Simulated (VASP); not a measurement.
SiC2: relaxation of cell and atoms with PBE

Crystal: SiC2.

```
Si C
1.0
     2.93603    0.00000    0.00000
    -1.46802    2.54268    0.00000
     0.00000    0.00000   13.49318
Si C
2 4
Direct
  0.66667 0.33333 0.82993
  0.66667 0.33333 0.17007
  0.33333 0.66667 0.83042
  0.33333 0.66667 0.16958
  0.33333 0.66667 0.50000
  0.66667 0.33333 0.50000
```

```json
{
 "Program": "VASP 6.6.1",
 "Task": "relaxation of cell and atoms",
 "Functional": "PBE",
 "Potentials or basis": "VASP PAW PBE potentials, release 64 (Si, C_h)",
 "Cutoff": "1300 eV",
 "k mesh": "12 × 12 × 4",
 "Occupations": "gaussian, width 0.1 eV",
 "Spin": "no spin polarisation",
 "Dipole correction": "no",
 "Further INCAR settings": "ALGO = Normal; EDIFF = 1e-07; IBRION = 2; EDIFFG = -0.01; NSW = 100; ISIF = 3"
}
```

- Relaxed volume: 16.78 Å³/atom
- Relaxed cell: a = 2.935 Å, b = 2.935 Å, c = 13.495 Å, α = 90.00°, β = 90.00°, γ = 120.00°
- Space group after relaxing (to 0.1 Å): P-6m2 (No. 187)
- Energy gained by relaxing: 0.0 meV/atom
- Ionic steps: 3
- Pressure after relaxing: 0.0 GPa
- Largest force after relaxing: 0.003 eV/Å
- Band gap on the k mesh: 0.03 eV

Forces on the atoms (eV/Å):
```
Si   0.000  0.000 -0.003
Si   0.000  0.000  0.003
C    0.000  0.000 -0.002
C    0.000  0.000  0.002
C    0.000  0.000  0.000
C    0.000  0.000  0.000
```

Final structure:
```
Si C
1.0
     2.93485    0.00000    0.00000
    -1.46742    2.54165    0.00000
     0.00000    0.00000   13.49522
Si C
2 4
Cartesian
  1.4674 0.8472 11.2000
  1.4674 0.8472 2.2952
  0.0000 1.6944 11.2066
  0.0000 1.6944 2.2886
  0.0000 1.6944 6.7476
  1.4674 0.8472 6.7476
```

Levels at points of the mesh, in eV from the valence-band top:
| k point | band 8 | band 9 | band 10 | band 11 | band 12 | band 13 | band 14 | band 15 | band 16 |
| --- | --- | --- | --- | --- | --- | --- | --- | --- | --- |
| (0.00, 0.00, 0.00) | -2.99 | -1.12 | -1.12 | -1.12 | -1.12 | 2.82 | 2.84 | 4.64 | 5.37 |
| (0.50, 0.00, 0.00) | -2.74 | -2.74 | -1.60 | -0.91 | -0.68 | 1.20 | 2.57 | 2.95 | 3.12 |
| (0.00, 0.00, 0.50) | -2.99 | -1.12 | -1.12 | -1.12 | -1.12 | 2.82 | 3.09 | 3.96 | 5.37 |
| (0.50, 0.00, 0.50) | -2.74 | -2.74 | -1.60 | -0.88 | -0.70 | 1.19 | 2.61 | 2.95 | 3.08 |

It took 5.9 min on 1 thread of AMD EPYC 9R45 96-Core Processor (Zen 5), with other jobs on the host, peak memory 0.68 GiB.

A k mesh can miss the band edges.
